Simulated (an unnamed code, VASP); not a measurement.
# AgBr in VASP and in the unnamed code

Contents of INCAR:

```
  PREC = Accurate
  ENCUT = 500
  EDIFF = 1E-6
  ISMEAR = -1
  SIGMA = 0.03
  LREAL = F
  LASPH = T
  NELM = 120
  ALGO = Normal
  ISIF = 2
  LWAVE = F
  LCHARG = F
  GGA = PE
  NBANDS = 16
  GGA_COMPAT = F
```

The input KPOINTS:

```
Automatic mesh
0
Gamma
  7 7 7
```

The input POSCAR:

```
AgBr
1.0
    0.0000000000      2.9437710000      2.8860500000
    2.9437710000      0.0000000000      2.8860500000
    2.9437710000      2.9437710000      0.0000000000
Ag Br
1 1
Direct
    0.5000000000      0.5000000000      0.5000000000
    0.0000000000      0.0000000000      0.0000000000
```

Input for the unnamed code:

```yaml
crystal:
  lattice:
    - [0.0, 2.943771, 2.88605]
    - [2.943771, 0.0, 2.88605]
    - [2.943771, 2.943771, 0.0]
  atoms:
    - { symbol: Ag, position: [0.5, 0.5, 0.5] }
    - { symbol: Br, position: [0.0, 0.0, 0.0] }
kpoints:
  mp_grid: { grid: [7, 7, 7] }
  band_path:
    path:
      - [0.0, 0.0, 0.0]
      - [0.0, 0.5, 0.5]
      - [0.25, 0.75, 0.5]
      - [0.0, 0.5, 0.0]
      - [0.0, 0.0, 0.0]
      - [0.5, 0.5, 0.0]
      - [0.38005, 0.61995, 0.0]
      - [-0.38005, 0.38005, 0.0]
      - [0.0, 0.0, 0.0]
    npoints: 5
scf:
  occupations: { method: fermi_dirac, width: 0.03 }
hamiltonian:
  xc: pbe
  pseudopotentials: { kind: all_electron, lapw: { basis_error: 0.0005 } }
output:
  forces: true
  stress: true
  eigenvalues: true
```

Change from the starting cell: equal xx and yy strain of +2 %.

Alike in both runs: task single point; functional PBE; k mesh 7 × 7 × 7; occupations fermi-dirac, width 0.03 eV; no spin polarisation.

|  | VASP | unnamed code |
| --- | --- | --- |
| version | VASP 6.6.1 | unnamed code |
| potentials or method | VASP PAW PBE potentials, release 64 (Ag, Br), cutoff 500 eV | all-electron LAPW, scalar-relativistic |

```csv
,VASP,unnamed code,unnamed code less VASP
pressure (GPa),-0.2,-0.1,+0.03
"traceless stress, the component that is largest in VASP (GPa)",0.27,0.27,+0.003
```

The unnamed code ran all-electron here, and VASP with PAW potentials.

How long it took:

- unnamed code: 7.3 s of wall time on 1 thread of an Intel Xeon 6975P-C (Granite Rapids), started by `dft run input.yaml --threads 1 --pin off --max-ram 3072MiB --backend cpu --events-out ev --progress --plain --runs-dir out`.

Each time is that of a single run on a shared host, so it is rough. A run may also have computed things that aren't shown. The unnamed code was a development build.
